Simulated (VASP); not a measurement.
Set up this calculation in VASP 6.6.1, as the native input.

- Task: single point
- Functional: r2SCAN
- Potentials or basis: VASP PAW PBE potentials, release 64 (Mg_sv, F)
- Cutoff: 920 eV
- k mesh: 6 × 6 × 8
- Occupations: gaussian, width 0.02 eV
- Spin: no spin polarisation
- Dipole correction: no
- Further INCAR settings: ALGO = Normal; EDIFF = 1e-06; NBANDS = 33

MgF2:

```
Mg F
1.0
     4.45918    0.00000    0.00000
     0.00000    4.45918    0.00000
     0.00000    0.00000    3.18153
Mg F
2 4
Direct
  0.00000 0.00000 0.00000
  0.50000 0.50000 0.50000
  0.29156 0.29156 0.00000
  0.20844 0.79156 0.50000
  0.70844 0.70844 0.00000
  0.79156 0.20844 0.50000
```

This cell differs from its parent crystal: strained.

These files were run (other wordings do the same):

POSCAR

```
MgF2
1.0
    4.4591847960      0.0000000000      0.0000000000
    0.0000000000      4.4591847960      0.0000000000
    0.0000000000      0.0000000000      3.1815332280
Mg F
2 4
Direct
    0.0000000000      0.0000000000      0.0000000000
    0.5000000000      0.5000000000      0.5000000000
    0.2915560807      0.2915560807      0.0000000000
    0.2084439193      0.7915560807      0.5000000000
    0.7084439193      0.7084439193      0.0000000000
    0.7915560807      0.2084439193      0.5000000000
```

INCAR.step1

```
PREC = Accurate ; ENCUT = 920
ISMEAR = 0 ; SIGMA = 0.02
LREAL = F ; LASPH = T
NELM = 120 ; NBANDS = 33
GGA = PE ; ALGO = Normal
EDIFF = 1E-5 ; LWAVE = T
LCHARG = F ; GGA_COMPAT = F
```

INCAR.step2

```
PREC = Accurate ; ENCUT = 920
EDIFF = 1E-6 ; ISMEAR = 0
SIGMA = 0.02 ; LREAL = F
LASPH = T ; NELM = 120
ALGO = Normal ; ISIF = 2
LWAVE = F ; LCHARG = F
METAGGA = R2SCAN ; LMIXTAU = T
NBANDS = 33 ; ISTART = 1
GGA_COMPAT = F
```

KPOINTS

```
Automatic mesh
0
Gamma
  6 6 8
```

Potentials or basis: VASP PAW PBE potentials, release 64 (Mg_sv, F).

Run with:

```bash
$ cat potpaw_PBE.64/Mg_sv/POTCAR potpaw_PBE.64/F/POTCAR > POTCAR
$ cp INCAR.step1 INCAR
$ mpirun -np 1 vasp_std > vasp.out
$ cp INCAR.step2 INCAR
$ mpirun -np 1 vasp_std > vasp.out
```

Results of the run:

The pressure is 4.8 GPa, the largest force is 1.340 eV/Å and the band gap on the k mesh is 8.16 eV.

Caveat: the cell differs from its parent crystal (strained); the stress differs along the axes, from -5 to 10 GPa; the PAW data sets were made with another functional, which shifts forces and pressure a little.

Run time: 12 min on 1 thread of Intel(R) Xeon(R) Platinum 8259CL CPU @ 2.50GHz (Skylake/Cascade Lake), with other jobs on the host, peak memory 0.39 GiB.
